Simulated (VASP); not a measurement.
# Sc3Al (P4/mmm) in VASP: further runs

Runs on Sc3Al. Level: PBEsol. Tasks: single point.

All numbers are computed with VASP 6.6.1; they aren't measurements. Logs are shortened: lines on timing, memory, paths and dates and some standing lists are left out, and cuts for length are marked.

## Step 1: The cell of the first run

The structure is tetragonal, space group P4/mmm (No. 123). The conventional cell has a = 4.637 Å, b = 4.637 Å, c = 4.146 Å, α = 90.00°, β = 90.00°, γ = 90.00°. Within 4.2 Å of Sc (site symmetry mmm) lie 10 Sc at 3.11 to 4.15 Å and 4 Al at 3.11 Å. Sc (site symmetry 4/mmm) has 10 Sc at 3.11 to 4.15 Å and 4 Al at 3.28 Å within 4.2 Å. Al (site symmetry 4/mmm) has 12 Sc at 3.11 to 3.28 Å and 2 Al at 4.15 Å within 4.2 Å.

## Step 2: Single point, PBEsol (biaxial strain in the a-b plane: +6.0 %, then relaxed in part)

The input, INCAR:

```
PREC = Accurate ; ENCUT = 520
EDIFF = 1E-6 ; ISMEAR = 0
SIGMA = 0.1 ; LREAL = False
LASPH = True ; NELM = 80
ALGO = Fast ; ISIF = 2
LWAVE = False ; LCHARG = False
GGA = PS ; NBANDS = 26
```

The input, KPOINTS:

```
regular mesh
0
Gamma
  12 12 12
```

The input, POSCAR:

```
Sc3Al
1.0
    4.6372826989      0.0000000000      0.0000000000
    0.0000000000      4.6372826989      0.0000000000
    0.0000000000      0.0000000000      4.1462185662
Sc Al
3 1
Direct
    0.5000000000      0.0000000000      0.5000000000
    0.0000000000      0.5000000000      0.5000000000
    0.5000000000      0.5000000000      0.0000000000
    0.0000000000      0.0000000000      0.0000000000
```

Potentials or basis: VASP PAW PBE potentials, release 64 (Sc_sv, Al).

Run with:

```sh
$ cat potpaw_PBE.64/Sc_sv/POTCAR potpaw_PBE.64/Al/POTCAR > POTCAR
$ mpirun -np 1 vasp_std > vasp.out
```

OUTCAR:

```text
PREC = Accurate
   ENCUT = 520
   EDIFF = 1E-6
   ISMEAR = 0
   LREAL = False
   LASPH = True
   NELM = 80
   ISIF = 2
   GGA = PS

 ion  position               nearest neighbor table
   1  0.500  0.000  0.500-   3 3.11   4 3.11   3 3.11   4 3.11   3 3.11   3 3.11   4 3.11   4 3.11
                             2 3.28   2 3.28   2 3.28   2 3.28
   2  0.000  0.500  0.500-   3 3.11   4 3.11   3 3.11   4 3.11   4 3.11   4 3.11   3 3.11   3 3.11
                             1 3.28   1 3.28   1 3.28   1 3.28
   3  0.500  0.500  0.000-   1 3.11   2 3.11   1 3.11   2 3.11   1 3.11   1 3.11   2 3.11   2 3.11
                             4 3.28   4 3.28   4 3.28   4 3.28
   4  0.000  0.000  0.000-   1 3.11   2 3.11   1 3.11   2 3.11   2 3.11   2 3.11   1 3.11   1 3.11
                             3 3.28   3 3.28   3 3.28   3 3.28

  LATTYP: Found a simple tetragonal cell.
 ALAT       =     4.6372826989
 C/A-ratio  =     0.8941051981

  Lattice vectors:

 A1 = (   4.6372826989,   0.0000000000,   0.0000000000)
 A2 = (   0.0000000000,   4.6372826989,   0.0000000000)
 A3 = (   0.0000000000,   0.0000000000,   4.1462185662)

Analysis of symmetry for initial positions (statically):
=====================================================================
 Subroutine PRICEL returns:
 Original cell was already a primitive cell.

 Routine SETGRP: Setting up the symmetry group for a
 simple tetragonal supercell.

 Subroutine GETGRP returns: Found 16 space group operations
 (whereof 16 operations were pure point group operations)
 out of a pool of 16 trial point group operations.

The static configuration has the point symmetry D_4h.

Analysis of symmetry for dynamics (positions and initial velocities):
=====================================================================
 Subroutine PRICEL returns:
 Original cell was already a primitive cell.

 Routine SETGRP: Setting up the symmetry group for a
 simple tetragonal supercell.

 Subroutine GETGRP returns: Found 16 space group operations
 (whereof 16 operations were pure point group operations)
 out of a pool of 16 trial point group operations.

The dynamic configuration has the point symmetry D_4h.

 Subroutine INISYM returns: Found 16 space group operations
 (whereof 16 operations are pure point group operations),
 and found     1 'primitive' translations

----------------------------------------------------------------------------------------

                                     Primitive cell

  volume of cell :      89.1619

  direct lattice vectors                    reciprocal lattice vectors
     4.637282699  0.000000000  0.000000000     0.215643528  0.000000000  0.000000000
     0.000000000  4.637282699  0.000000000     0.000000000  0.215643528  0.000000000
     0.000000000  0.000000000  4.146218566     0.000000000  0.000000000  0.241183619

  length of vectors
     4.637282699  4.637282699  4.146218566     0.215643528  0.215643528  0.241183619

  position of ions in fractional coordinates (direct lattice)
     0.500000000  0.000000000  0.500000000
     0.000000000  0.500000000  0.500000000
     0.500000000  0.500000000  0.000000000
     0.000000000  0.000000000  0.000000000

  ion indices of the primitive-cell ions
   primitive index   ion index
                 1           1
                 2           2
                 3           3
                 4           4

----------------------------------------------------------------------------------------

 KPOINTS: regular mesh

Automatic generation of k-mesh.
 Grid dimensions read from file:
 generate k-points for:   12   12   12

 Generating k-lattice:

  Cartesian coordinates                     Fractional coordinates (reciprocal lattice)
     0.017970294  0.000000000  0.000000000     0.083333333  0.000000000  0.000000000
     0.000000000  0.017970294  0.000000000     0.000000000  0.083333333  0.000000000
     0.000000000  0.000000000  0.020098635     0.000000000  0.000000000  0.083333333

  Length of vectors
     0.017970294  0.017970294  0.020098635

  Shift w.r.t. Gamma in fractional coordinates (k-lattice)
     0.000000000  0.000000000  0.000000000

 Subroutine IBZKPT returns following result:
 ===========================================

 Found    196 irreducible k-points:

 Following reciprocal coordinates:
            Coordinates               Weight
  0.000000  0.000000  0.000000      1.000000
  0.083333  0.000000  0.000000      4.000000
  0.166667  0.000000  0.000000      4.000000
  0.250000  0.000000  0.000000      4.000000
  0.333333  0.000000  0.000000      4.000000
  0.416667  0.000000  0.000000      4.000000
[... 16 lines left out ...]
  0.333333  0.333333  0.000000      4.000000
  0.416667  0.333333  0.000000      8.000000
 [... further k-points ...]
   k-points           NKPTS =    196   k-points in BZ     NKDIM =    196   number of bands    NBANDS=     26
   number of dos      NEDOS =    301   number of ions     NIONS =      4
   total plane-waves  NPLWV =  41472
   dimension x,y,z NGX =    36 NGY =   36 NGZ =   32
   dimension x,y,z NGXF=    72 NGYF=   72 NGZF=   64
   ions per type =               3   1
   NGX,Y,Z   is equivalent  to a cutoff of  12.91, 12.91, 12.83 a.u.
   NGXF,Y,Z  is equivalent  to a cutoff of  25.81, 25.81, 25.66 a.u.
 SYSTEM =  unknown system
   PREC   = accura    normal or accurate (medium, high low for compatibility)
   ISTART =      0    job   : 0-new  1-cont  2-samecut
   ICHARG =      2    charge: 1-file 2-atom 10-const
   ISPIN  =      1    spin polarized calculation?
   LNONCOLLINEAR =      F non collinear calculations
   LSORBIT =      F    spin-orbit coupling
   LASPH  =      T    aspherical Exc in radial PAW
   ENCUT  =  520.0 eV  38.22 Ry    6.18 a.u.   8.62  8.62  7.71*2*pi/ulx,y,z
   NELM   =     80;   NELMIN=  2; NELMDL= -5     # of ELM steps
   EDIFF  = 0.1E-05   stopping-criterion for ELM
   LREAL  =      F    real-space projection
   EDIFFG = 0.1E-04   stopping-criterion for IOM
   NSW    =      0    number of steps for IOM
   IBRION =     -1    ionic relax: 0-MD 1-quasi-New 2-CG
   NFREE  =      0    steps in history (QN), initial steepest desc. (CG)
   ISIF   =      2    stress and relaxation
   ISYM   =      2    0-nonsym 1-usesym 2-fastsym
   POTIM  = 0.5000    time-step for ionic-motion
   TEBEG  =    0.0;   TEEND  =   0.0 temperature during run
   PSTRESS=    0.0 pullay stress
   NELECT =      36.0000    total number of electrons
   NUPDOWN=      -1.0000    fix difference up-down
   EMIN   =  10.00;   EMAX   =-10.00  energy-range for DOS
   EFERMI =   0.00;   METHOD = LEGACY
   ISMEAR =     0;   SIGMA  =   0.10  broadening in eV -4-tet -1-fermi 0-gaus
   EFERMI_NEDOS =   21; number of points for ismear=-14 and -15
   IALGO  =     68    algorithm
   IMIX   =      4    mixing-type and parameters
     AMIX     =   0.40;   BMIX     =  1.00
     AMIX_MAG =   1.60;   BMIX_MAG =  1.00
  volume/ion in A,a.u.               =      22.29       150.42
  Fermi-wavevector in a.u.,A,eV,Ry     =   1.209992  2.286554 19.920031  1.464081
  Thomas-Fermi vector in A             =   2.345553
   LORBIT       =      0    0 simple, 1 ext, 2 COOP (PROOUT), +10 PAW based schemes
   GGA     = PS    functional components
   LHFCALC =     F    Hartree Fock is set to
   AEXX    =    0.0000 exact exchange contribution
   IVDW    =     0    specifies the selected vdW correction
   LEPSILON=     F    determine dielectric tensor
   LRPA    =     F    only Hartree local field effects (RPA)
 non-spin polarized calculation
 RMM-DIIS sequential band-by-band and
 Gauss-broadening in eV      SIGMA  =   0.10
  energy-cutoff  :      520.00
  volume of cell :       89.16
 maximum number of plane-waves:      2447
 NGX is ok and might be reduce to    36

 number of electron      35.9999982 magnetization

 Free energy of the ion-electron system (eV)
  ---------------------------------------------------
  ext. energy  EPLUGINS =         0.00000000
  ---------------------------------------------------
  free energy    TOTEN  =       -24.76752640 eV

  energy without entropy =      -24.73814499  energy(sigma->0) =      -24.75283570

 E-fermi :   4.4354     XC(G=0): -10.1033

 val. band max:        4.4331694292   @ k =   0.4167   0.0833   0.4167
 cond. band min:       4.4356538391   @ k =   0.0833   0.0000   0.3333
 fundamental gap:      0.0024844099
 Fermi energy:         4.4354143942

 k-point     1 :       0.0000    0.0000    0.0000
  band No.  band energies     occupation
      1     -44.8555      2.00000
      2     -44.7629      2.00000
      3     -44.7528      2.00000
      4     -23.7539      2.00000
      5     -23.7539      2.00000
      6     -23.7057      2.00000
[... 18 lines left out ...]
     25       7.0102      0.00000
     26       7.5093      0.00000

 k-point     2 :       0.0833    0.0000    0.0000
  band No.  band energies     occupation
      1     -44.8544      2.00000
      2     -44.7636      2.00000
      3     -44.7533      2.00000
      4     -23.7520      2.00000
      5     -23.7479      2.00000
      6     -23.7023      2.00000
[... 18 lines left out ...]
     25       7.0438      0.00000
     26       7.4542      0.00000

 k-point     3 :       0.1667    0.0000    0.0000
  band No.  band energies     occupation
      1     -44.8510      2.00000
      2     -44.7659      2.00000
      3     -44.7543      2.00000
      4     -23.7467      2.00000
      5     -23.7303      2.00000
      6     -23.6927      2.00000
[... 18 lines left out ...]
     25       7.1394      0.00000
     26       7.2710      0.00000

 k-point     4 :       0.2500    0.0000    0.0000
  band No.  band energies     occupation
      1     -44.8459      2.00000
      2     -44.7701      2.00000
      3     -44.7552      2.00000
      4     -23.7391      2.00000
      5     -23.7020      2.00000
      6     -23.6784      2.00000
[... 18 lines left out ...]
     25       7.2337      0.00000
     26       7.2639      0.00000

 k-point     5 :       0.3333    0.0000    0.0000
  band No.  band energies     occupation
      1     -44.8400      2.00000
      2     -44.7754      2.00000
      3     -44.7557      2.00000
      4     -23.7312      2.00000
      5     -23.6649      2.00000
      6     -23.6620      2.00000
[... 18 lines left out ...]
     25       7.1859      0.00000
     26       7.2806      0.00000

 k-point     6 :       0.4167    0.0000    0.0000
  band No.  band energies     occupation
      1     -44.8349      2.00000
      2     -44.7802      2.00000
      3     -44.7560      2.00000
      4     -23.7251      2.00000
      5     -23.6481      2.00000
      6     -23.6217      2.00000
[... 427 lines left out ...]
 k-point    21 :       0.4167    0.2500    0.0000
  band No.  band energies     occupation
      1     -44.8251      2.00000
      2     -44.7802      2.00000
      3     -44.7656      2.00000
      4     -23.7028      2.00000
      5     -23.6131      2.00000
      6     -23.6100      2.00000
[... 18 lines left out ...]
     25       6.9401      0.00000
     26       7.1482      0.00000

 k-point    22 :       0.5000    0.2500    0.0000
  band No.  band energies     occupation
      1     -44.8229      2.00000
      2     -44.7822      2.00000
      3     -44.7659      2.00000
      4     -23.6991      2.00000
      5     -23.6060      2.00000
      6     -23.5929      2.00000
[... 18 lines left out ...]
     25       7.0099      0.00000
     26       7.1750      0.00000

 k-point    23 :       0.3333    0.3333    0.0000
  band No.  band energies     occupation
      1     -44.8243      2.00000
      2     -44.7773      2.00000
      3     -44.7693      2.00000
      4     -23.6997      2.00000
      5     -23.6194      2.00000
      6     -23.6090      2.00000
[... 18 lines left out ...]
     25       6.8297      0.00000
     26       7.1259      0.00000

 k-point    24 :       0.4167    0.3333    0.0000
  band No.  band energies     occupation
      1     -44.8188      2.00000
      2     -44.7803      2.00000
      3     -44.7719      2.00000
      4     -23.6890      2.00000
      5     -23.6004      2.00000
      6     -23.5892      2.00000
[... 18 lines left out ...]
     25       6.7068      0.00000
     26       6.8218      0.00000

 [... further k-points ...]

------------------------ aborting loop because EDIFF is reached ----------------------------------------

  FORCE on cell =-STRESS in cart. coord.  units (eV):
  Direction    XX          YY          ZZ          XY          YZ          ZX
  --------------------------------------------------------------------------------------
  -------------------------------------------------------------------------------------
  Total       -3.0010259     -3.0010259      0.0311426      0.0000000      0.0000000      0.0000000
  in kB      -53.9263458    -53.9263458      0.5596100      0.0000000      0.0000000      0.0000000
  external PRESSURE =     -35.7643605 kB  Pullay stress =       0.0000000 kB

 VOLUME and BASIS-vectors are now :
 -----------------------------------------------------------------------------
  energy-cutoff  :      520.00
  volume of cell :       89.16
      direct lattice vectors                 reciprocal lattice vectors
     4.637282699  0.000000000  0.000000000     0.215643528  0.000000000  0.000000000
     0.000000000  4.637282699  0.000000000     0.000000000  0.215643528  0.000000000
     0.000000000  0.000000000  4.146218566     0.000000000  0.000000000  0.241183619

 POSITION                                       TOTAL-FORCE (eV/Angst)
 -----------------------------------------------------------------------------------
      2.31864      0.00000      2.07311         0.000000      0.000000      0.000000
      0.00000      2.31864      2.07311         0.000000      0.000000      0.000000
      2.31864      2.31864      0.00000         0.000000      0.000000      0.000000
      0.00000      0.00000      0.00000         0.000000      0.000000      0.000000
 -----------------------------------------------------------------------------------
    total drift:                                0.000000      0.000000      0.000000

  FREE ENERGIE OF THE ION-ELECTRON SYSTEM (eV)
  ---------------------------------------------------
  free  energy   TOTEN  =       -24.7675264038 eV

  energy  without entropy=      -24.7381449904  energy(sigma->0) =      -24.75283570
```

It took 5.7 min on 1 thread of AMD EPYC 9R45 (Zen 5), shared host; peak memory 0.45 GiB.

What came out:

```
Free energy            : -24.7675 eV
Pressure               : -3.6 GPa
Band gap on the k mesh : zero (bands 18 and 19 overlap by 1.59 eV)
```

Caveat: the cell differs from its parent crystal (biaxial strain in the a-b plane: +6.0 %, then relaxed in part); the stress differs along the axes, from -5 to 0 GPa; the PAW data sets were made with another functional, which shifts forces and pressure a little.

## Step 3: Single point, PBEsol (biaxial strain in the a-b plane: +6.0 %)

The input, INCAR:

```
  PREC = Accurate
  ENCUT = 520
  EDIFF = 1E-7
  ISMEAR = 0
  SIGMA = 0.1
  LREAL = False
  LASPH = True
  NELM = 100
  ALGO = Fast
  ISIF = 2
  LWAVE = False
  LCHARG = False
  GGA = PS
  NBANDS = 26
```

KPOINTS is that of step 2.

POSCAR, as its differences from that of step 2:

```diff
@@ -4,3 +4,3 @@
     0.0000000000      4.6372826989      0.0000000000
-    0.0000000000      0.0000000000      4.1462185662
+    0.0000000000      0.0000000000      4.2173023790
 Sc Al
```

Potentials or basis: VASP PAW PBE potentials, release 64 (Sc_sv, Al).

Run with:

```sh
$ cat potpaw_PBE.64/Sc_sv/POTCAR potpaw_PBE.64/Al/POTCAR > POTCAR
$ mpirun -np 1 vasp_std > vasp.out
```

It took 6.1 min on 1 thread of AMD EPYC 9R45 (Zen 5), shared host; peak memory 0.45 GiB.

The run converged. Its results:

* Free energy: -24.7617 eV
* Pressure: -4.5 GPa
* Band gap on the k mesh: zero (bands 18 and 19 overlap by 1.60 eV)

Stress tensor (GPa, compression positive):
```
-6.09  0.00  0.00
 0.00 -6.09  0.00
 0.00  0.00 -1.40
```

Levels at points of the mesh, in eV from the Fermi level:
```tsv
k point	band 16	band 17	band 18	band 19	band 20	band 21
(0.00, 0.00, 0.00)	-0.83	-0.48	-0.27	-0.27	0.19	0.19
(0.50, 0.00, 0.00)	-0.98	-0.29	0.11	0.14	0.64	1.14
(0.50, 0.50, 0.00)	-1.77	-0.46	0.54	0.54	0.54	1.28
(0.00, 0.00, 0.50)	-0.94	-0.94	0.22	0.23	0.64	0.64
(0.50, 0.00, 0.50)	-1.44	-1.02	0.05	0.32	0.43	0.86
(0.50, 0.50, 0.50)	-1.45	-1.20	-1.06	-1.06	0.34	0.94
```

Caveat: the cell differs from its parent crystal (biaxial strain in the a-b plane: +6.0 %); the cell stands under tension; the PAW data sets were made with another functional, which shifts forces and pressure a little.
